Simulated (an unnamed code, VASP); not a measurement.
**SnO2 in VASP and in the unnamed code**

INCAR

```
PREC = Accurate
ENCUT = 520
EDIFF = 1E-7
ISMEAR = 0
SIGMA = 0.15
LREAL = F
LASPH = T
NELM = 100
ALGO = Normal
ISIF = 2
LWAVE = F
LCHARG = F
GGA = PE
NBANDS = 20
```

The input KPOINTS:

```
regular mesh
0
Gamma
  16 16 16
```

POSCAR

```
SnO2
1.0
    0.0192873932      2.5716524213      2.5716524213
    2.5716524213      0.0192873932      2.5716524213
    2.5909398145      2.5909398145      0.0000000000
Sn O
1 2
Direct
    0.0000000000      0.0000000000      0.0000000000
    0.2500000000      0.2500000000      0.2500000000
    0.7500000000      0.7500000000      0.7500000000
```

Input for the unnamed code:

```yaml
crystal:
  lattice:
    - [0.0192873932, 2.5716524213, 2.5716524213]
    - [2.5716524213, 0.0192873932, 2.5716524213]
    - [2.5909398145, 2.5909398145, 0.0]
  atoms:
    - { symbol: Sn, position: [0.0, 0.0, 0.0] }
    - { symbol: O, position: [0.25, 0.25, 0.25] }
    - { symbol: O, position: [0.75, 0.75, 0.75] }
basis:
  ecutwfc: 420
kpoints:
  mp_grid: { grid: [16, 16, 16] }
hamiltonian:
  xc: pbe
scf:
  occupations: { method: gaussian, width: 0.15 }
output:
  forces: true
  stress: true
  eigenvalues: true
```

Change from the starting cell: strain +0.0150 x Voigt [0, 0, 0, 0, 0, 1], atoms carried along.

Alike in both runs: task single point; functional PBE; k mesh 16 × 16 × 16; occupations gaussian, width 0.15 eV; no spin polarisation.

|  | VASP | unnamed code |
| --- | --- | --- |
| version | VASP 6.6.1 | unnamed code |
| potentials or method | VASP PAW PBE potentials, release 64 (Sn_d, O) | scalar-relativistic, plane waves, PAW |
| plane-wave cutoff (eV) | 520 | 420 |
| valence electrons in the cell | 26 | 26 |

```tsv
	VASP	unnamed code	unnamed code less VASP
gap on the k mesh at the Fermi level (eV)	none	none	-
pressure (GPa)	0.6	0.0	-0.54
traceless stress, the component that is largest in VASP (GPa)	-0.24	-0.19	+0.052
rms of the force components (eV/Å)	0.016	0.014	-0.0019
```

Atom by atom the forces differ by 0.002 eV/Å (rms over components). A gap of «none» marks a metal or a gap that the smearing closes.

Cost of the runs:

|  | VASP | unnamed code |
| --- | --- | --- |
| wall time | not given | 17 s |
| run on | 1 core | 1 thread |
| processor | Intel Xeon 6975P-C (Granite Rapids) | Intel Xeon Platinum 8259CL (Skylake/Cascade Lake) |
| launch command | `mpirun -np 1 vasp_std > vasp.out` | `dft run input.yaml --threads 1 --pin off --max-ram 2560MiB --backend cpu --events-out ev --progress --plain --runs-dir out` |

Each time is that of a single run on a host shared with other jobs, which can slow it. A run may also have computed things that aren't shown. The unnamed code was a development build.
